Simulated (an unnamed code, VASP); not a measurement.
## One calculation of Hf36N, two programs

```
Hf N
1.0
     9.61694    0.00000    0.00000
    -4.80847    8.32851    0.00000
     0.00000    0.00000   10.12154
Hf N
36 1
Direct
  0.11376 0.22332 0.12371
  0.22318 0.11362 0.37679
  0.10997 0.22150 0.62565
  0.22150 0.10994 0.87467
  0.11031 0.55584 0.12306
  0.22307 0.44260 0.37680
  0.11047 0.55600 0.62458
  0.22166 0.44447 0.87475
  0.11028 0.88743 0.12324
  0.22108 0.77697 0.37563
  0.11040 0.88758 0.62441
  0.22262 0.77797 0.87494
  0.44291 0.22347 0.12355
  0.55577 0.11030 0.37717
  0.44473 0.22183 0.62579
  0.55585 0.11021 0.87596
  0.44301 0.55259 0.12367
  0.55248 0.44265 0.37683
  0.44454 0.55613 0.62560
  0.55636 0.44491 0.87469
  0.44491 0.88905 0.12485
  0.55600 0.77881 0.37724
  0.44370 0.88852 0.62542
  0.55553 0.77862 0.87594
  0.77715 0.22160 0.12479
  0.88695 0.10989 0.37719
  0.77770 0.22228 0.62555
  0.88760 0.11047 0.87612
  0.77918 0.55610 0.12325
  0.88914 0.44472 0.37558
  0.77871 0.55596 0.62421
  0.88835 0.44387 0.87470
  0.77709 0.88859 0.12467
  0.88871 0.77728 0.37560
  0.77768 0.88863 0.62577
  0.88859 0.77759 0.87477
  0.33319 0.33314 0.25028
```

Alike in both runs: functional PBE; k mesh 2 × 2 × 2; occupations methfessel-paxton of order 1, width 0.1 eV; no spin polarisation.

The unnamed code relaxed the structure, and its values are those at the end. VASP's run is a single point on that final structure, the one shown.

```csv
,VASP,unnamed code
version,VASP 6.6.1,unnamed code
potentials or method,"VASP PAW PBE potentials, release 64 (Hf_pv, N)",plane-wave PAW DFT
plane-wave cutoff (eV),520,420
valence electrons in the cell,365,941
```

```tsv
	VASP	unnamed code	unnamed code less VASP
rms of the force components (eV/Å)	0.017	0.005	-0.0118
```

VASP's potentials hold 365 valence electrons a cell and the unnamed code's 941, so a difference there can come from the potentials and not from the codes. The unnamed code's warnings: bands unlocked at the loops exit.

The k mesh is coarse, so the values compare programs but aren't converged. Spin-orbit coupling is off throughout.

Cost of the runs:

- unnamed code: 31 s of wall time on 1 NVIDIA H100 GPU, with 2 threads of an AMD EPYC 7R13 (Zen 3).

Each run was timed once on a host shared with other jobs, which can slow it. The unnamed code's time covers its whole relaxation, of 5 steps. The unnamed code was a development build. These times show the scale of the cost.
